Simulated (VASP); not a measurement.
# Al36N35O (a cell with a defect) in VASP: a series of runs, part 2 of 2

VASP 6.6.1. The steps go on from the part before.

### 3 Single point, PBE, collinear spin

File INCAR:

```
SYSTEM = Al36N35O
PREC = Accurate
ENCUT = 520
EDIFF = 1E-6
ISMEAR = 0
SIGMA = 0.01
LREAL = Auto
LASPH = .True.
NELM = 150
ALGO = Normal
ISIF = 2
LWAVE = .False.
LCHARG = .True.
ISPIN = 2
MAGMOM = 0 0 0 0 0 0 0 0 0 0 0 0 0 0.03 0 0 0 0 0 0 0 0 0 0 0 0 0 0 0 0.03 0 0 0 0 0 0 0 0 0 0 0 0 0 0 0 0 0 0 0.03 0 0 0.04 0.01 0 0 0 0 0 0 0 0 0 0.01 0.03 0 0 0.04 0 0 0.01 0 0.08
LORBIT = 11
NUPDOWN = 1.0
GGA = PE
LELF = .True.
LVHAR = .True.
NBANDS = 190
```

File KPOINTS:

```
Automatic mesh
0
Gamma
  1 1 1
  0.25 0.25 0.25
```

File POSCAR:

```
Al36N35O
1.0
    9.3892708692      0.0000000883      0.0000000000
   -4.6946355111      8.1313470516      0.0000000000
    0.0000000000      0.0000000000     10.0348065900
Al N O
36 35 1
Direct
    0.2232400154      0.1117476931      0.2518180604
    0.1114860579      0.2213529583      0.5003113482
    0.2200334508      0.1086691302      0.7516655406
    0.1105649090      0.2217010106      1.0006934294
    0.2207881683      0.4442171938      0.2489115234
    0.1111056719      0.5557536875      0.4993943915
    0.2223472540      0.4429777840      0.7489342098
    0.1115632583      0.5555942342      0.9991132932
    0.2220024156      0.7774271724      0.2501981656
    0.1107886846      0.8886474384      0.4999870390
    0.2220210319      0.7774251121      0.7495840975
    0.1108375708      0.8886191892      1.0019496724
    0.5553614842      0.1100413700      0.2483214351
    0.4562725912      0.2257911732      0.5058407367
    0.5557009172      0.1093330227      0.7514501790
    0.4434727404      0.2208267953      0.9981478855
    0.5535577760      0.4461979260      0.2370930668
    0.4398513817      0.5598150259      0.4988041974
    0.5575198008      0.4418733730      0.7489187783
    0.4435071483      0.5558672210      0.9971040531
    0.5551943385      0.7784790155      0.2488746605
    0.4436237404      0.8882342431      0.4995003314
    0.5564809298      0.7771101395      0.7490393138
    0.4438575964      0.8878593245      0.9991458783
    0.8886001510      0.1108480626      0.2514768706
    0.7749289802      0.2244001410      0.5008116246
    0.8887947798      0.1104982952      0.7499859334
    0.7780442900      0.2214501996      1.0001674801
    0.8894366760      0.4440564760      0.2483232375
    0.7733216741      0.5430974596      0.5056135759
    0.8899807085      0.4436373977      0.7512942450
    0.7787013045      0.5559896120      0.9980985575
    0.8877485089      0.7761984424      0.2518318751
    0.7781045965      0.8879372080      0.5002946814
    0.8907132140      0.7793276436      0.7515958146
    0.7778357054      0.8889002460      1.0006719669
    0.2284940834      0.1151174095      0.4425589447
    0.1111603206      0.2217624877      0.1914404431
    0.2204270679      0.1101409197      0.9422858830
    0.1110841667      0.2209555690      0.6907460857
    0.2214914233      0.4441023311      0.4397561659
    0.1114271975      0.5558107004      0.1891024918
    0.2215972428      0.4438389308      0.9391244052
    0.1120550560      0.5546053231      0.6900403111
    0.2218425458      0.7776040002      0.4406706950
    0.1108189659      0.8887090064      0.1927730905
    0.2215609455      0.7779323686      0.9402422538
    0.1112009707      0.8881634392      0.6902008296
    0.5542239236      0.1064686430      0.4371666726
    0.4447710553      0.2223293144      0.1897273900
    0.5556309617      0.1103819751      0.9414922110
    0.4411050811      0.2172702335      0.6964221877
    0.4424116972      0.5568023994      0.1871295771
    0.5551043421      0.4443833144      0.9408881432
    0.4461044144      0.5533382651      0.6878456155
    0.5553617974      0.7780968648      0.4397059838
    0.4436571683      0.8879615588      0.1890935617
    0.5557111981      0.7778953385      0.9392346766
    0.4448085142      0.8873301818      0.6901039444
    0.8884066097      0.1110119682      0.4418511498
    0.7779979284      0.2213629844      0.1901994879
    0.8887654860      0.1107316341      0.9408107032
    0.7779893671      0.2212517514      0.6918189829
    0.8927888799      0.4450927489      0.4371357781
    0.7772957275      0.5547448419      0.1895954416
    0.8890701412      0.4438148080      0.9413495523
    0.7821165288      0.5582788474      0.6962909786
    0.8845018296      0.7711155356      0.4425254790
    0.7776895540      0.8882282744      0.1913952126
    0.8893439564      0.7790563382      0.9422214796
    0.7784183454      0.8882403800      0.6907354352
    0.5457949383      0.4548212785      0.4238666293
```

Potentials or basis: VASP PAW PBE potentials, release 64 (Al, N, O).

Command:

```console
$ cat potpaw_PBE.64/Al/POTCAR potpaw_PBE.64/N/POTCAR potpaw_PBE.64/O/POTCAR > POTCAR
$ mpirun -np 1 vasp_std > vasp.out
```

OUTCAR:

```text
SYSTEM = Al36N35O
   PREC = Accurate
   ENCUT = 520
   EDIFF = 1E-6
   ISMEAR = 0
   LREAL = Auto
   LASPH = .True.
   NELM = 150
   ISIF = 2
   ISPIN = 2
   LORBIT = 11
   NUPDOWN = 1.0
   GGA = PE

 ion  position               nearest neighbor table
   1  0.223  0.112  0.252-  38 1.90  50 1.91  46 1.91  37 1.91   2 3.08  10 3.08  12 3.09   4 3.10
                            16 3.11  17 3.12  13 3.13   9 3.13   5 3.13  25 3.14  33 3.15  14 3.18
   2  0.111  0.221  0.500-  37 1.91  60 1.91  41 1.91  40 1.91   1 3.08   7 3.08  25 3.09  27 3.09
                             3 3.10   5 3.11  10 3.12  34 3.13  18 3.13   6 3.14  26 3.17  14 3.22
   3  0.220  0.109  0.752-  52 1.88  48 1.90  40 1.90  39 1.91  16 3.07  12 3.08   4 3.09  35 3.09
                            10 3.10   2 3.10  27 3.12  11 3.12  14 3.13   7 3.13  15 3.15  19 3.15
   4  0.111  0.222  0.001-  39 1.89  62 1.90  43 1.91  38 1.91   5 3.08   3 3.09  27 3.10  25 3.10
                             7 3.10   1 3.10  28 3.12  36 3.12  12 3.13  16 3.13   8 3.13  20 3.13
   5  0.221  0.444  0.249-  42 1.89  38 1.90  53 1.91  41 1.92  18 3.08   4 3.08   8 3.08   6 3.09
                             2 3.11  20 3.11  29 3.11  17 3.12   9 3.12  25 3.12   1 3.13  21 3.14
   6  0.111  0.556  0.499-  64 1.88  45 1.90  41 1.90  44 1.91  18 3.07   9 3.08  11 3.09   5 3.09
                             7 3.10  29 3.10  31 3.10  30 3.11  22 3.12  10 3.13  26 3.13   2 3.14
   7  0.222  0.443  0.749-  40 1.90  44 1.90  43 1.91  55 1.92  18 3.07  20 3.07   2 3.08   6 3.10
                             8 3.10   4 3.10  31 3.12  27 3.13   3 3.13  23 3.14  11 3.14  19 3.15
   8  0.112  0.556  0.999-  66 1.90  43 1.90  47 1.90  42 1.91  31 3.07   5 3.08  29 3.08  11 3.09
                             9 3.10   7 3.10  20 3.12  24 3.12  32 3.13   4 3.13  12 3.13  28 3.13
   9  0.222  0.777  0.250-  46 1.90  42 1.90  57 1.90  45 1.91  12 3.08   6 3.08  22 3.08  10 3.09
[... 89 lines left out ...]
  71  0.778  0.888  0.691-  23 1.90  35 1.90  27 1.90  34 1.91
  72  0.546  0.455  0.424-  18 1.87  17 1.88  30 2.04  14 2.05

  LATTYP: Found a hexagonal cell.
 ALAT       =     9.3892708692
 C/A-ratio  =     1.0687524867

  Lattice vectors:

 A1 = (   9.3892708692,   0.0000000883,   0.0000000000)
 A2 = (  -4.6946355111,   8.1313470516,   0.0000000000)
 A3 = (   0.0000000000,   0.0000000000,  10.0348065900)

Analysis of symmetry for initial positions (statically):
=====================================================================
 Subroutine PRICEL returns:
 Original cell was already a primitive cell.

 Routine SETGRP: Setting up the symmetry group for a
 hexagonal supercell.

 Subroutine GETGRP returns: Found  1 space group operations
 (whereof  1 operations were pure point group operations)
 out of a pool of 24 trial point group operations.

The static configuration has the point symmetry C_1 .

Analysis of symmetry for dynamics (positions and initial velocities):
=====================================================================
 Subroutine PRICEL returns:
 Original cell was already a primitive cell.

 Routine SETGRP: Setting up the symmetry group for a
 hexagonal supercell.

 Subroutine GETGRP returns: Found  1 space group operations
 (whereof  1 operations were pure point group operations)
 out of a pool of 24 trial point group operations.

The dynamic configuration has the point symmetry C_1 .

Analysis of structural, dynamic, and magnetic symmetry:
=====================================================================
 Subroutine PRICEL returns:
 Original cell was already a primitive cell.

 Routine SETGRP: Setting up the symmetry group for a
 hexagonal supercell.

 Subroutine GETGRP returns: Found  1 space group operations
 (whereof  1 operations were pure point group operations)
[... 244 lines left out ...]
  volume/ion in A,a.u.               =      10.64        71.81
  Fermi-wavevector in a.u.,A,eV,Ry     =   1.182877  2.235314 19.037250  1.399198
  Thomas-Fermi vector in A             =   2.319123
   LORBIT       =     11    0 simple, 1 ext, 2 COOP (PROOUT), +10 PAW based schemes
   GGA     = PE    functional components
   LHFCALC =     F    Hartree Fock is set to
   AEXX    =    0.0000 exact exchange contribution
   IVDW    =     0    specifies the selected vdW correction
   LEPSILON=     F    determine dielectric tensor
   LRPA    =     F    only Hartree local field effects (RPA)
 spin polarized calculation
 Gauss-broadening in eV      SIGMA  =   0.01
  energy-cutoff  :      520.00
  volume of cell :      766.13
 maximum number of plane-waves:     20622
 NGX is ok and might be reduce to    70
   NGX = 35   NGY = 35   NGZ = 37

 number of electron     288.9999997 magnetization       1.0000071

 Free energy of the ion-electron system (eV)
  ---------------------------------------------------
  ext. energy  EPLUGINS =         0.00000000
  ---------------------------------------------------
  free energy    TOTEN  =      -533.43778720 eV

  energy without entropy =     -533.43778720  energy(sigma->0) =     -533.43778720

 E-fermi :   5.7929     XC(G=0): -10.8345

 val. band max:        9.8535927240   @ k =  -0.2500   0.5000   0.2500
 cond. band min:      10.6679672466   @ k =   0.5000  -0.2500   0.2500
 fundamental gap:      0.8143745226
 Fermi energy:         9.9175053606

 spin component 1

 k-point     1 :       0.2500    0.2500    0.2500
  band No.  band energies     occupation
      1     -12.7040      1.00000
      2      -8.7683      1.00000
      3      -8.4930      1.00000
      4      -8.4397      1.00000
      5      -8.3203      1.00000
      6      -8.0879      1.00000
[... 943 lines left out ...]
    155      11.8853      0.00000
    156      11.9559      0.00000
 Fermi energy:         5.7928568701

 spin component 2

 k-point     1 :       0.2500    0.2500    0.2500
  band No.  band energies     occupation
      1     -12.5736      1.00000
      2      -8.7601      1.00000
      3      -8.4842      1.00000
      4      -8.4304      1.00000
      5      -8.3087      1.00000
      6      -8.0795      1.00000
[... 943 lines left out ...]
    155      11.9096      0.00000
    156      11.9820      0.00000
 [bands above 156 left out]

------------------------ aborting loop because EDIFF is reached ----------------------------------------

  FORCE on cell =-STRESS in cart. coord.  units (eV):
  Direction    XX          YY          ZZ          XY          YZ          ZX
  --------------------------------------------------------------------------------------
  -------------------------------------------------------------------------------------
  Total       -0.0197286     -2.0386079      6.5531049     -1.7486241     -0.6609772      1.0634545
  in kB       -0.0412575     -4.2632511     13.7042203     -3.6568207     -1.3822725      2.2239557
  external PRESSURE =       3.1332372 kB  Pullay stress =       0.0000000 kB

 VOLUME and BASIS-vectors are now :
 -----------------------------------------------------------------------------
  energy-cutoff  :      520.00
  volume of cell :      766.13
      direct lattice vectors                 reciprocal lattice vectors
     9.389270869  0.000000088  0.000000000     0.106504542  0.061490427  0.000000000
    -4.694635511  8.131347052  0.000000000    -0.000000001  0.122980853  0.000000000
     0.000000000  0.000000000 10.034806590     0.000000000  0.000000000  0.099653141

 POSITION                                       TOTAL-FORCE (eV/Angst)
 -----------------------------------------------------------------------------------
      1.57145      0.90866      2.52695         0.031423     -0.009749      0.008677
      0.00760      1.79990      5.02053        -0.021728      0.009176      0.003638
      1.55579      0.88363      7.54282         0.021047     -0.016819      0.003592
     -0.00268      1.80273      0.00696        -0.025100      0.004003     -0.001111
     -0.01240      3.61208      2.49778         0.031728     -0.015322      0.003138
     -1.56586      4.51903      5.01133        -0.022045      0.003467      0.005653
[... 64 lines left out ...]
      3.13882      7.22259      6.93140        -0.044737      0.021260      0.001953
      2.98940      3.69831      4.25342        -0.032053      0.003198     -0.025196
 -----------------------------------------------------------------------------------
    total drift:                                0.004285      0.000692      0.017724

  FREE ENERGIE OF THE ION-ELECTRON SYSTEM (eV)
  ---------------------------------------------------
  free  energy   TOTEN  =      -533.4377871998 eV

  energy  without entropy=     -533.4377871998  energy(sigma->0) =     -533.43778720

 total charge

# of ion       s       p       d       tot
------------------------------------------
    1        0.367   0.428   0.000   0.795
    2        0.367   0.428   0.000   0.795
    3        0.370   0.437   0.000   0.807
    4        0.368   0.431   0.000   0.799
    5        0.368   0.432   0.000   0.799
    6        0.369   0.435   0.000   0.804
[... 64 lines left out ...]
   71        1.224   2.625   0.000   3.849
   72        1.571   3.548   0.000   5.119
--------------------------------------------------
tot         57.648 110.754   0.000 168.402

 magnetization (x)

# of ion       s       p       d       tot
------------------------------------------
    1        0.000   0.000   0.000   0.000
    2        0.000   0.000   0.000   0.000
    3        0.002   0.003   0.000   0.005
    4        0.000   0.000   0.000   0.000
    5       -0.000  -0.000   0.000  -0.000
    6        0.002   0.002   0.000   0.004
[... 64 lines left out ...]
   71        0.000   0.000   0.000   0.000
   72        0.027   0.045   0.000   0.071
--------------------------------------------------
tot          0.125   0.258   0.000   0.383
```

Run time: 60 min. Hardware: 1 thread of Oxide Virtual Turin-like, shared host; peak memory 1.7 GiB.

What came out:

* Free energy: -533.4378 eV
* Pressure: 0.3 GPa
* Largest force: 0.062 eV/Å
* Net moment: 1.00 μB per cell
* Site moments: Al +0.00, +0.01, -0.00, +0.05 (each value once); N +0.00, +0.01, +0.03, -0.00 (each value once); O +0.07 μB
* Valence electrons inside the program's atomic spheres: Al 0.80, 0.81, 0.79, 0.76, 0.78 (each value once); N 3.82, 3.84, 3.85, 3.86, 3.83 (each value once); O 5.12

Forces in eV/Å, atoms in the order of the input:
```
Al   0.031 -0.010  0.009
Al  -0.022  0.009  0.004
Al   0.021 -0.017  0.004
Al  -0.025  0.004 -0.001
Al   0.032 -0.015  0.003
Al  -0.022  0.003  0.006
Al   0.018 -0.024 -0.003
Al  -0.034  0.019 -0.001
Al   0.028 -0.006 -0.003
Al  -0.027  0.020  0.004
Al   0.019 -0.019  0.002
Al  -0.029  0.018  0.003
Al   0.025 -0.019  0.005
Al   0.007  0.015  0.009
Al   0.020 -0.007 -0.002
Al  -0.022  0.003  0.003
Al   0.036 -0.036 -0.003
Al  -0.020  0.006  0.008
Al   0.032 -0.017  0.010
Al  -0.027  0.023  0.003
Al   0.020 -0.002  0.002
Al  -0.011  0.025 -0.009
Al   0.031 -0.013 -0.003
Al  -0.030  0.024  0.004
Al   0.018 -0.019  0.007
Al  -0.037  0.020  0.006
Al   0.028 -0.009 -0.001
Al  -0.026  0.011 -0.001
Al   0.016 -0.021  0.001
Al   0.006 -0.005  0.021
Al   0.022 -0.012  0.000
Al  -0.020  0.021 -0.005
Al   0.026 -0.009  0.001
Al  -0.023  0.020  0.003
Al   0.028 -0.013  0.007
Al  -0.021  0.022  0.007
N    0.038 -0.023  0.003
N   -0.037  0.027 -0.006
N    0.033 -0.022 -0.004
N   -0.035  0.028  0.003
N    0.034 -0.009 -0.001
N   -0.035  0.022  0.000
N    0.041 -0.022  0.008
N   -0.037  0.024 -0.006
N    0.047 -0.032 -0.012
N   -0.033  0.015  0.003
N    0.040 -0.027 -0.003
N   -0.038  0.029  0.015
N    0.026 -0.038 -0.012
N   -0.032  0.027 -0.006
N    0.042 -0.026 -0.003
N   -0.036  0.025 -0.019
N   -0.041  0.034  0.002
N    0.039 -0.023 -0.011
N   -0.030  0.020 -0.006
N    0.033 -0.031  0.006
N   -0.044  0.020  0.005
N    0.033 -0.033 -0.003
N   -0.039  0.019 -0.003
N    0.041 -0.020 -0.006
N   -0.038  0.032  0.001
N    0.032 -0.022  0.000
N   -0.025  0.020  0.010
N    0.045  0.004 -0.008
N   -0.039  0.017  0.002
N    0.044 -0.025  0.006
N   -0.053  0.012 -0.029
N    0.031 -0.034  0.004
N   -0.039  0.018  0.002
N    0.042 -0.024 -0.005
N   -0.045  0.021  0.002
O   -0.032  0.003 -0.025
```

Stress tensor (GPa, compression positive):
```
 0.00 -0.37  0.22
-0.37 -0.43 -0.14
 0.22 -0.14  1.37
```

Caveat: the k points lie up to 0.39 Å⁻¹ apart; the total moment is fixed, so each spin has its own Fermi level and the state may be an excited one.
